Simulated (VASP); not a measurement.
Wanted: the native input for a VASP 6.6.1 run.

```
Task                   : single point
Functional             : r2SCAN
Potentials or basis    : VASP PAW PBE potentials, release 64 (Li_sv, Au)
Cutoff                 : 520 eV
k mesh                 : 9 × 9 × 9
Occupations            : fermi-dirac, width 0.1 eV
Spin                   : no spin polarisation
Dipole correction      : no
Further INCAR settings : ALGO = Normal; EDIFF = 1e-07; NBANDS = 18
```

Li3Au:

```
Li Au
1.0
     0.00000    3.10803    3.10803
     3.10803    0.00000    3.10803
     3.10803    3.10803    0.00000
Li Au
3 1
Direct
  0.25000 0.25000 0.25000
  0.75000 0.75000 0.75000
  0.50000 0.50000 0.50000
  0.00000 0.00000 0.00000
```

One way to write it, as run:

POSCAR

```
Li3Au
1.0
    0.0000000000      3.1080272900      3.1080272900
    3.1080272900      0.0000000000      3.1080272900
    3.1080272900      3.1080272900      0.0000000000
Li Au
3 1
Direct
    0.2500000000      0.2500000000      0.2500000000
    0.7500000000      0.7500000000      0.7500000000
    0.5000000000      0.5000000000      0.5000000000
    0.0000000000      0.0000000000      0.0000000000
```

INCAR.step1

```
SYSTEM = Li3Au
PREC = Accurate ; ENCUT = 520
ISMEAR = -1 ; SIGMA = 0.1
LREAL = .False. ; LASPH = .True.
NELM = 100 ; NBANDS = 18
GGA = PE ; ALGO = Normal
EDIFF = 1E-4 ; LWAVE = .True.
LCHARG = .False.
```

INCAR.step2

```
SYSTEM = Li3Au
PREC = Accurate ; ENCUT = 520
EDIFF = 1E-7 ; ISMEAR = -1
SIGMA = 0.1 ; LREAL = .False.
LASPH = .True. ; NELM = 100
ALGO = Normal ; ISIF = 2
LWAVE = .False. ; LCHARG = .False.
METAGGA = R2SCAN ; LMIXTAU = .True.
NBANDS = 18 ; ISTART = 1
```

KPOINTS

```
regular mesh
0
Gamma
  9 9 9
  0 0 0
```

Potentials or basis: VASP PAW PBE potentials, release 64 (Li_sv, Au).

Launch:

```bash
$ cat potpaw_PBE.64/Li_sv/POTCAR potpaw_PBE.64/Au/POTCAR > POTCAR
$ cp INCAR.step1 INCAR
$ mpirun -np 1 vasp_std > vasp.out
$ cp INCAR.step2 INCAR
$ mpirun -np 1 vasp_std > vasp.out
```

Results of the run:

```
Band gap on the k mesh : zero (bands 10 and 11 overlap by 4.89 eV)
```

Caveat: spin-orbit coupling is left out, which moves the levels of the heavy elements.

Wall time 2.5 min on 1 thread of Intel(R) Xeon(R) Platinum 8559C (Emerald Rapids), on a shared host, peak memory 0.23 GiB.
